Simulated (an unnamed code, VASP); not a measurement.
Two plane-wave programs on Zr3H

```
CELL_PARAMETERS angstrom
3.25135 0.00000 0.00000
-1.62568 2.81575 0.00000
0.00000 0.00000 16.09555
ATOMIC_POSITIONS crystal
Zr 0.33333 0.66667 0.99390
Zr 0.66667 0.33333 0.17340
Zr 0.33333 0.66667 0.33514
Zr 0.66667 0.33333 0.49390
Zr 0.33333 0.66667 0.67340
Zr 0.66667 0.33333 0.83514
H 0.33333 0.66667 0.12257
H 0.66667 0.33333 0.62257
```

Alike in both runs: functional PBE; k mesh 6 × 6 × 1; occupations gaussian, width 0.2 eV; no spin polarisation.

The unnamed code relaxed the structure, and its values are those at the end. VASP's run is a single point on that final structure, the one shown.

```csv
,VASP,unnamed code
version,VASP 6.6.1,unnamed code
potentials or method,"VASP PAW PBE potentials, release 64 (Zr_sv, H)","scalar-relativistic, plane waves, PAW"
plane-wave cutoff (eV),520,420
valence electrons in the cell,74,74
```

|  | VASP | unnamed code | unnamed code less VASP |
| --- | --- | --- | --- |
| gap on the k mesh at the Fermi level (eV) | none | none | - |
| pressure (GPa) | -0.1 | -0.1 | 0.00 |
| rms of the force components (eV/Å) | 0.020 | 0.020 | -0.0002 |

A gap of «none» marks a metal or a gap that the smearing closes.

The k mesh is coarse, so the values compare programs but aren't converged.

Cost of the runs:

- unnamed code: 14 s of wall time on 1 thread of an Intel Xeon 6975P-C (Granite Rapids), started by `dft run input.yaml --threads 1 --pin off --max-ram 2560MiB --backend cpu --events-out ev --progress --plain --runs-dir out`.

Each time is that of a single run on a host shared with other jobs, which can slow it. The unnamed code's time covers its whole relaxation, of 6 steps. The unnamed code was a development build.
